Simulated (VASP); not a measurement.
# Al4Co (I4/mmm) in VASP: notebook

The runs below take Al4Co through relaxation of cell and atoms, with PBE.

Everything below comes from runs of VASP 6.6.1. Logs are shortened: lines on timing, memory, paths and dates and some standing lists are left out, and cuts for length are marked.

## (1) The cell of the first run

The structure is tetragonal, space group I4/mmm (No. 139). The conventional cell has a = 3.944 Å, b = 3.944 Å, c = 9.516 Å, α = 90.00°, β = 90.00°, γ = 90.00°. Within 3.1 Å of Al (site symmetry -4m2) lie 8 Al at 2.34 to 2.79 Å and 4 Co at 3.09 Å. Within 3.1 Å of Al (site symmetry 4mm) lie 5 Al at 2.23 to 2.34 Å and 4 Co at 3.00 Å. Co (site symmetry 4/mmm) has 18 Al at 3.00 to 3.64 Å and 4 Co at 3.94 Å within 4.0 Å.

The cell was generated, and may not be a known phase.

## (2) Relaxation of cell and atoms, PBE, collinear spin, ferromagnetic start

INCAR

```
SYSTEM = Al4Co
ALGO = Normal ; EDIFF = 1E-7
EDIFFG = -0.08 ; ENCUT = 600
GGA = PE ; IBRION = 2
ISIF = 3 ; ISMEAR = 0
ISPIN = 2 ; LASPH = .True.
LCHARG = .False. ; LMAXMIX = 4
LORBIT = 11 ; LREAL = .False.
LWAVE = .False. ; MAGMOM = 0 0 0 0 3
NELM = 150 ; NSW = 36
PREC = Accurate ; SIGMA = 0.2
```

KPOINTS

```
k-points
0
Gamma
  6 6 6
  0 0 0
```

POSCAR

```
Al4Co
1.0
   -1.9721283700      1.9721283700      4.7580465200
    1.9721283700     -1.9721283700      4.7580465200
    1.9721283700      1.9721283700     -4.7580465200
Al Co
4 1
Direct
    0.7500000000      0.2500000000      0.5000000000
    0.2500000000      0.7500000000      0.5000000000
    0.3829900000      0.3829900000      0.0000000000
    0.6170100000      0.6170100000      0.0000000000
    0.0000000000      0.0000000000      0.0000000000
```

Potentials or basis: VASP PAW PBE potentials, release 64 (Al, Co).

Run with:

```bash
$ cat potpaw_PBE.64/Al/POTCAR potpaw_PBE.64/Co/POTCAR > POTCAR
$ mpirun -np 1 vasp_std > vasp.out
```

OUTCAR:

```text
SYSTEM = Al4Co
   EDIFF = 1E-7
   EDIFFG = -0.08
   ENCUT = 600
   GGA = PE
   IBRION = 2
   ISIF = 3
   ISMEAR = 0
   ISPIN = 2
   LASPH = .True.
   LORBIT = 11
   LREAL = .False.
   NELM = 150
   NSW = 36
   PREC = Accurate

 ion  position               nearest neighbor table
   1  0.750  0.250  0.500-   3 2.34   4 2.34   3 2.34   4 2.34   2 2.79   2 2.79   2 2.79   2 2.79
                             5 3.09   5 3.09   5 3.09   5 3.09
   2  0.250  0.750  0.500-   3 2.34   4 2.34   3 2.34   4 2.34   1 2.79   1 2.79   1 2.79   1 2.79
                             5 3.09   5 3.09   5 3.09   5 3.09
   3  0.383  0.383  0.000-   4 2.23   2 2.34   1 2.34   2 2.34   1 2.34   5 3.00   5 3.00   5 3.00
                             5 3.00
   4  0.617  0.617  0.000-   3 2.23   1 2.34   2 2.34   1 2.34   2 2.34   5 3.00   5 3.00   5 3.00
                             5 3.00
   5  0.000  0.000  0.000-   4 3.00   4 3.00   4 3.00   3 3.00   4 3.00   3 3.00   3 3.00   3 3.00
                             1 3.09   2 3.09   1 3.09   2 3.09   1 3.09   1 3.09   2 3.09   2 3.09

  LATTYP: Found a body centered tetragonal cell.
 ALAT       =     3.9442567400
 C/A-ratio  =     2.4126454405

  Lattice vectors:

 A1 = (  -1.9721283700,   1.9721283700,   4.7580465200)
 A2 = (   1.9721283700,  -1.9721283700,   4.7580465200)
 A3 = (   1.9721283700,   1.9721283700,  -4.7580465200)

Analysis of symmetry for initial positions (statically):
=====================================================================
 Subroutine PRICEL returns:
 Original cell was already a primitive cell.

 Routine SETGRP: Setting up the symmetry group for a
 body centered tetragonal supercell.

 Subroutine GETGRP returns: Found 16 space group operations
 (whereof 16 operations were pure point group operations)
 out of a pool of 16 trial point group operations.

The static configuration has the point symmetry D_4h.

Analysis of symmetry for dynamics (positions and initial velocities):
=====================================================================
 Subroutine PRICEL returns:
 Original cell was already a primitive cell.

 Routine SETGRP: Setting up the symmetry group for a
 body centered tetragonal supercell.

 Subroutine GETGRP returns: Found 16 space group operations
 (whereof 16 operations were pure point group operations)
 out of a pool of 16 trial point group operations.

The dynamic configuration has the point symmetry D_4h.

Analysis of structural, dynamic, and magnetic symmetry:
=====================================================================
 Subroutine PRICEL returns:
 Original cell was already a primitive cell.

 Routine SETGRP: Setting up the symmetry group for a
 body centered tetragonal supercell.

 Subroutine GETGRP returns: Found 16 space group operations
 (whereof 16 operations were pure point group operations)
 out of a pool of 16 trial point group operations.

The overall configuration has the point symmetry D_4h.

 Subroutine INISYM returns: Found 16 space group operations
 (whereof 16 operations are pure point group operations),
 and found     1 'primitive' translations

----------------------------------------------------------------------------------------

                                     Primitive cell

  volume of cell :      74.0217

  direct lattice vectors                    reciprocal lattice vectors
    -1.972128370  1.972128370  4.758046520     0.000000000  0.253533192  0.105085143
     1.972128370 -1.972128370  4.758046520     0.253533192  0.000000000  0.105085143
     1.972128370  1.972128370 -4.758046520     0.253533192  0.253533192  0.000000000

  length of vectors
     5.515214166  5.515214166  5.515214166     0.274448477  0.274448477  0.358550078

  position of ions in fractional coordinates (direct lattice)
     0.750000000  0.250000000  0.500000000
     0.250000000  0.750000000  0.500000000
     0.382990000  0.382990000  0.000000000
     0.617010000  0.617010000  0.000000000
     0.000000000  0.000000000  0.000000000

  ion indices of the primitive-cell ions
   primitive index   ion index
                 1           1
                 2           2
                 3           3
[... 57 lines left out ...]
   number of dos      NEDOS =    301   number of ions     NIONS =      5
   total plane-waves  NPLWV = 110592
   dimension x,y,z NGX =    48 NGY =   48 NGZ =   48
   dimension x,y,z NGXF=    96 NGYF=   96 NGZF=   96
   ions per type =               4   1
   NGX,Y,Z   is equivalent  to a cutoff of  14.47, 14.47, 14.47 a.u.
   NGXF,Y,Z  is equivalent  to a cutoff of  28.94, 28.94, 28.94 a.u.
 SYSTEM =  Al4Co
   PREC   = accura    normal or accurate (medium, high low for compatibility)
   ISTART =      0    job   : 0-new  1-cont  2-samecut
   ICHARG =      2    charge: 1-file 2-atom 10-const
   ISPIN  =      2    spin polarized calculation?
   LNONCOLLINEAR =      F non collinear calculations
   LSORBIT =      F    spin-orbit coupling
[... 17 lines left out ...]
   EFERMI =   0.00;   METHOD = LEGACY
   ISMEAR =     0;   SIGMA  =   0.20  broadening in eV -4-tet -1-fermi 0-gaus
   EFERMI_NEDOS =   21; number of points for ismear=-14 and -15
   IALGO  =     38    algorithm
   IMIX   =      4    mixing-type and parameters
     AMIX     =   0.40;   BMIX     =  1.00
     AMIX_MAG =   1.60;   BMIX_MAG =  1.00
  volume/ion in A,a.u.               =      14.80        99.90
  Fermi-wavevector in a.u.,A,eV,Ry     =   1.075709  2.032796 15.743988  1.157150
  Thomas-Fermi vector in A             =   2.211573
   LORBIT       =     11    0 simple, 1 ext, 2 COOP (PROOUT), +10 PAW based schemes
   GGA     = PE    functional components
   LHFCALC =     F    Hartree Fock is set to
   AEXX    =    0.0000 exact exchange contribution
   IVDW    =     0    specifies the selected vdW correction
   LEPSILON=     F    determine dielectric tensor
   LRPA    =     F    only Hartree local field effects (RPA)
 conjugate gradient relaxation of ions
 spin polarized calculation
 Gauss-broadening in eV      SIGMA  =   0.20
  energy-cutoff  :      600.00
  volume of cell :       74.02
 maximum number of plane-waves:      2490
 NGX is ok and might be reduce to    48
   NGX = 23   NGY = 23   NGZ = 23

--------------------------------------- Ionic step        1  -------------------------------------------

 number of electron      21.0000000 magnetization       1.7313197

 Free energy of the ion-electron system (eV)
  ---------------------------------------------------
  ext. energy  EPLUGINS =         0.00000000
  ---------------------------------------------------
  free energy    TOTEN  =       -16.91658959 eV

  energy without entropy =      -16.82747607  energy(sigma->0) =      -16.87203283

------------------------ aborting loop because EDIFF is reached ----------------------------------------

  FORCE on cell =-STRESS in cart. coord.  units (eV):
  Direction    XX          YY          ZZ          XY          YZ          ZX
  --------------------------------------------------------------------------------------
  -------------------------------------------------------------------------------------
  Total        9.6323122      9.6323122     17.4566265      0.0000000      0.0000000      0.0000000
  in kB      208.4884959    208.4884959    377.8434210      0.0000000      0.0000000      0.0000000
  external PRESSURE =     264.9401376 kB  Pullay stress =       0.0000000 kB
[... 102 lines left out ...]
  FREE ENERGIE OF THE ION-ELECTRON SYSTEM (eV)
  ---------------------------------------------------
  free  energy   TOTEN  =       -18.3434007299 eV

  energy  without entropy=      -18.2034839848  energy(sigma->0) =      -18.27344236

 E-fermi :   6.1081     XC(G=0):  -9.8659

 val. band max:        6.0996888443   @ k =   0.0000   0.0000   0.0000
 cond. band min:       6.1628110021   @ k =  -0.3333   0.5000   0.3333
 fundamental gap:      0.0631221577
 Fermi energy:         6.1081232192

 spin component 1

 k-point     1 :       0.0000    0.0000    0.0000
  band No.  band energies     occupation
      1      -4.0079      1.00000
      2      -0.1236      1.00000
      3       0.1691      1.00000
      4       5.0169      1.00000
      5       5.1215      1.00000
      6       5.1215      1.00000
[... 895 lines left out ...]
      5       4.9419      1.00000
      6       5.3036      1.00000
[... 8 lines left out ...]
     15       9.2031      0.00000
     16      10.4370      0.00000

 [... further k-points ...]

[... ionic steps 4 to 10 ...]

--------------------------------------- Ionic step       11  -------------------------------------------

 number of electron      20.9999993 magnetization      -0.0000036

 number of electron      20.9999994 magnetization       0.0013105
[... 75 lines left out ...]
--------------------------------------- Ionic step       13  -------------------------------------------

 number of electron      20.9999994 magnetization       0.0001120

 Free energy of the ion-electron system (eV)
  ---------------------------------------------------
  ext. energy  EPLUGINS =         0.00000000
  ---------------------------------------------------
  free energy    TOTEN  =       -20.10535175 eV

  energy without entropy =      -20.04252048  energy(sigma->0) =      -20.07393612

 E-fermi :   7.2570     XC(G=0): -10.2866

 val. band max:        7.2354837614   @ k =   0.3333   0.3333   0.1667
 cond. band min:       7.2614261941   @ k =  -0.3333   0.5000   0.1667
 fundamental gap:      0.0259424327
 Fermi energy:         7.2569661830

 spin component 1

 k-point     1 :       0.0000    0.0000    0.0000
  band No.  band energies     occupation
      1      -3.4707      1.00000
      2      -0.0322      1.00000
      3       0.5016      1.00000
      4       5.6920      1.00000
      5       6.2306      1.00000
      6       6.3025      1.00000
[... 939 lines left out ...]
  FREE ENERGIE OF THE ION-ELECTRON SYSTEM (eV)
  ---------------------------------------------------
  free  energy   TOTEN  =       -20.1053517547 eV

  energy  without entropy=      -20.0425204834  energy(sigma->0) =      -20.07393612

 reached required accuracy - stopping structural energy minimisation

 total charge

# of ion       s       p       d       tot
------------------------------------------
    1        0.483   0.390   0.000   0.873
    2        0.483   0.390   0.000   0.873
    3        0.417   0.337   0.000   0.754
    4        0.417   0.337   0.000   0.754
    5        0.324   0.246   7.391   7.961
--------------------------------------------------
tot          2.123   1.701   7.391  11.216

 magnetization (x)

# of ion       s       p       d       tot
------------------------------------------
    1        0.000   0.000   0.000   0.000
    2        0.000   0.000   0.000   0.000
    3       -0.000  -0.000   0.000  -0.000
    4       -0.000  -0.000   0.000  -0.000
    5        0.000   0.000   0.000   0.000
--------------------------------------------------
tot          0.000   0.000   0.000   0.000
```

Run time: 22 min. Hardware: 1 thread of Intel Xeon 6975P-C (Granite Rapids), shared host; peak memory 0.48 GiB.

Results:

* Free energy: -20.1054 eV
* Relaxed volume: 16.60 Å³/atom
* Relaxed cell: a = 7.249 Å, b = 7.249 Å, c = 7.249 Å, α = 152.14°, β = 152.14°, γ = 39.81°
* Space group after relaxing (to 0.1 Å): I4/mmm (No. 139)
* Energy gained by relaxing: 637.8 meV/atom
* Ionic steps: 13
* Pressure after relaxing: -0.2 GPa
* Largest force after relaxing: 0.010 eV/Å
* Net moment: 0.00 μB per cell
* Valence electrons inside the program's atomic spheres: Al 0.87, 0.75 (each value once); Co 7.96

Forces in eV/Å, atoms in the order of the input:
```
Al   0.000  0.000  0.000
Al   0.000  0.000  0.000
Al   0.000  0.000  0.010
Al   0.000  0.000 -0.010
Co   0.000  0.000  0.000
```

Step by step:
| step | energy change (eV) | largest force (eV/Å) | pressure (GPa) | volume (Å³) |
| --- | --- | --- | --- | --- |
| 1 | 0.0000 | 1.8854 | 26.49 | 74.02 |
| 2 | -1.3086 | 0.2865 | -5.95 | 103.31 |
| 3 | -1.4268 | 0.1511 | -0.69 | 93.20 |
| 4 | -1.4344 | 0.0284 | -2.36 | 95.67 |
| 5 | -1.9007 | 0.8978 | -4.30 | 95.56 |
| 6 | -2.4914 | 1.5436 | -6.17 | 93.82 |
| 7 | -2.3537 | 1.4197 | 0.54 | 85.14 |
| 8 | -2.6588 | 1.5705 | -5.96 | 92.33 |
| 9 | -3.0473 | 1.2715 | -0.76 | 83.94 |
| 10 | -3.0900 | 1.0984 | 1.91 | 81.05 |
| 11 | -3.1843 | 0.0431 | 0.86 | 81.96 |
| 12 | -3.1849 | 0.0571 | 0.82 | 82.04 |
| 13 | -3.1888 | 0.0101 | -0.22 | 83.02 |

Final structure:
```cif
data_structure
_symmetry_space_group_name_H-M 'P 1'
_symmetry_Int_Tables_number 1
_cell_length_a 7.2489
_cell_length_b 7.2489
_cell_length_c 7.2489
_cell_angle_alpha 152.140
_cell_angle_beta 152.140
_cell_angle_gamma 39.808
_cell_volume 83.02
loop_
_atom_site_label
_atom_site_type_symbol
_atom_site_fract_x
_atom_site_fract_y
_atom_site_fract_z
_atom_site_occupancy
Al1 Al 0.75000 0.25000 0.50000 1
Al2 Al 0.25000 0.75000 0.50000 1
Al3 Al 0.40835 0.40835 0.00000 1
Al4 Al 0.59165 0.59165 0.00000 1
Co1 Co 0.00000 0.00000 0.00000 1
```

Caveat: the moments typed at the start vanished in this run; a cell axis changed by over 15 % at a fixed basis, so the end point is rough.

## (3) Relaxation of cell and atoms, PBE, collinear spin, ferromagnetic start

This run uses another cell than the first one, of 13.91 Å³/atom.

INCAR

```
PREC = Accurate ; ENCUT = 600
EDIFF = 1E-7 ; ISMEAR = 0
SIGMA = 0.2 ; LREAL = False
LASPH = True ; NELM = 150
ALGO = Normal ; ISIF = 3
LWAVE = False ; LCHARG = False
ISPIN = 2 ; MAGMOM = 0 0 0 0 3
LORBIT = 11 ; LMAXMIX = 4
GGA = PE ; IBRION = 2
NSW = 36 ; EDIFFG = -0.08
```

KPOINTS

```
regular mesh
0
Gamma
  7 7 7
```

POSCAR

```
Al4Co
1.0
   -1.5150000000      1.5150000000      7.5750000000
    1.5150000000     -1.5150000000      7.5750000000
    1.5150000000      1.5150000000     -7.5750000000
Al Co
4 1
Direct
    0.8000000000      0.8000000000      0.0000000000
    0.4000000000      0.4000000000      0.0000000000
    0.2000000000      0.2000000000      0.0000000000
    0.6000000000      0.6000000000      0.0000000000
    0.0000000000      0.0000000000      0.0000000000
```

Potentials or basis: VASP PAW PBE potentials, release 64 (Al, Co).

Run with:

```bash
$ cat potpaw_PBE.64/Al/POTCAR potpaw_PBE.64/Co/POTCAR > POTCAR
$ mpirun -np 1 vasp_std > vasp.out
```

It took 41 min on 1 thread of AMD EPYC 9R45 (Zen 5), shared host; peak memory 0.8 GiB.

Results (log left out):

```
Free energy                                           : -22.5757 eV
Relaxed volume                                        : 14.30 Å³/atom
Relaxed cell                                          : a = 7.685 Å, b = 7.685 Å, c = 7.685 Å, α = 156.60°, β = 156.60°, γ = 33.33°
Space group after relaxing (to 0.1 Å)                 : I4/mmm (No. 139)
Energy gained by relaxing                             : 102.9 meV/atom
Ionic steps                                           : 8
Pressure after relaxing                               : 0.4 GPa
Largest force after relaxing                          : 0.056 eV/Å
Net moment                                            : 0.00 μB per cell
Valence electrons inside the program's atomic spheres : Al 0.79; Co 8.30
```

Forces in eV/Å, atoms in the order of the input:
```
Al   0.000  0.000  0.056
Al   0.000  0.000  0.044
Al   0.000  0.000 -0.056
Al   0.000  0.000 -0.044
Co   0.000  0.000  0.000
```

Stress tensor (GPa, compression positive):
```
0.59 0.00 0.00
0.00 0.59 0.00
0.00 0.00 0.01
```

Step by step:
```
step  energy change (eV)  largest force (eV/Å)  pressure (GPa)  volume (Å³)
   1              0.0000                2.0179            3.31        69.55
   2             -0.3540                1.1271           -1.68        72.46
   3             -0.4398                0.3921           -4.57        75.16
   4             -0.4416                0.3743           -4.22        74.76
   5             -0.4852                0.5743            1.91        70.91
   6             -0.5000                0.3449           -0.33        72.13
   7             -0.5123                0.1638            0.13        71.73
   8             -0.5144                0.0557            0.39        71.49
```

Final structure:
```
CELL_PARAMETERS angstrom
-1.55813 1.55813 7.36186
1.55813 -1.55813 7.36186
1.55813 1.55813 -7.36186
ATOMIC_POSITIONS crystal
Al 0.80306 0.80306 0.00000
Al 0.41269 0.41269 0.00000
Al 0.19694 0.19694 0.00000
Al 0.58731 0.58731 0.00000
Co 0.00000 0.00000 0.00000
```

Levels at points of the mesh, in eV from the Fermi level:
Spin up:
```csv
k point,band 8,band 9,band 10,band 11,band 12,band 13
"(0.00, 0.00, 0.00)",-1.02,-0.32,0.84,2.95,2.95,3.44
```
Spin down:
| k point | band 8 | band 9 | band 10 | band 11 | band 12 | band 13 |
| --- | --- | --- | --- | --- | --- | --- |
| (0.00, 0.00, 0.00) | -1.02 | -0.32 | 0.84 | 2.95 | 2.95 | 3.44 |

Caveat: the moments typed at the start vanished in this run; the relaxation stopped at a loose force limit of 0.08 eV/Å, so its end isn't a converged minimum.

## (4) Relaxation of cell and atoms, PBE

This run uses another cell than the first one, of 14.60 Å³/atom.

INCAR

```
PREC     = Accurate       # precision mode
ENCUT    = 600            # plane-wave cutoff, eV
EDIFF    = 1E-6           # SCF threshold, eV
ISMEAR   = 0              # smearing method
SIGMA    = 0.1            # smearing width, eV
LREAL    = F              # projectors in reciprocal space
LASPH    = T              # aspherical terms in the spheres
NELM     = 100            # most SCF steps
ALGO     = Fast           # electronic algorithm
ISIF     = 3              # what is computed and relaxed
LWAVE    = F              # write WAVECAR
LCHARG   = F              # write CHGCAR
GGA      = PE             # functional
IBRION   = 2              # ionic algorithm
NSW      = 60             # ionic steps
EDIFFG   = -0.01          # ionic threshold
```

KPOINTS

```
regular mesh
0
Gamma
  14 14 14
```

POSCAR

```
Al4Co
1.0
   -1.3907006263      1.3907006263      9.4362573064
    1.3907006263     -1.3907006263      9.4362573064
    1.3907006263      1.3907006263     -9.4362573064
Al Co
4 1
Direct
    0.8065798692      0.8065798692      0.0000000000
    0.4205365608      0.4205365608      0.0000000000
    0.1934201308      0.1934201308      0.0000000000
    0.5794634392      0.5794634392      0.0000000000
    0.0000000000      0.0000000000      0.0000000000
```

Run with:

```bash
$ cat potpaw_PBE.64/Al/POTCAR potpaw_PBE.64/Co/POTCAR > POTCAR
$ mpirun -np 1 vasp_std > vasp.out
```

Run time: 74 min. Hardware: 1 thread of Intel Xeon Platinum 8488C (Sapphire Rapids), shared host; peak memory 1.2 GiB.

It converged, with:

| Quantity | Value |
| --- | --- |
| Free energy | -23.1932 eV |
| Relaxed volume | 14.59 Å³/atom |
| Relaxed cell | a = 9.637 Å, b = 9.637 Å, c = 9.637 Å, α = 163.41°, β = 163.41°, γ = 23.55° |
| Space group after relaxing (to 0.1 Å) | I4/mmm (No. 139) |
| Energy gained by relaxing | 0.0 meV/atom |
| Ionic steps | 4 |
| Pressure after relaxing | 0.0 GPa |
| Largest force after relaxing | 0.003 eV/Å |
| Band gap on the k mesh | zero (an odd number of electrons rules out a gap without spin polarisation) |

Forces in eV/Å, atoms in the order of the input:
```
Al   0.000  0.000  0.002
Al   0.000  0.000  0.003
Al   0.000  0.000 -0.002
Al   0.000  0.000 -0.003
Co   0.000  0.000  0.000
```

Final structure:
```
Al Co
1.0
    -1.39056    1.39056    9.43399
     1.39056   -1.39056    9.43399
     1.39056    1.39056   -9.43399
Al Co
4 1
Direct
  0.80658 0.80658 0.00000
  0.42054 0.42054 0.00000
  0.19342 0.19342 0.00000
  0.57946 0.57946 0.00000
  0.00000 0.00000 0.00000
```

Levels at points of the mesh, in eV from the Fermi level:
| k point | band 6 | band 7 | band 8 | band 9 | band 10 | band 11 | band 12 | band 13 | band 14 |
| --- | --- | --- | --- | --- | --- | --- | --- | --- | --- |
| (0.00, 0.00, 0.00) | -2.59 | -1.43 | -1.08 | -1.08 | -0.54 | 3.24 | 5.02 | 6.37 | 7.25 |
| (0.50, 0.00, 0.00) | -3.98 | -2.78 | -1.69 | -1.52 | -1.37 | -0.89 | -0.11 | 0.94 | 1.62 |
| (0.50, 0.50, 0.00) | -1.88 | -1.59 | -0.67 | -0.53 | -0.28 | 0.01 | 0.12 | 0.57 | 1.34 |
| (0.50, 0.50, 0.50) | -2.59 | -1.32 | -1.08 | -1.08 | -0.54 | 1.21 | 6.45 | 6.81 | 6.81 |

Caveat: the run has no spin polarisation. Spin polarisation is off, so any magnetic state and its effect on volume and gap are missing.

The gap in the log of VASP goes by the Fermi energy; the results here count the filled bands.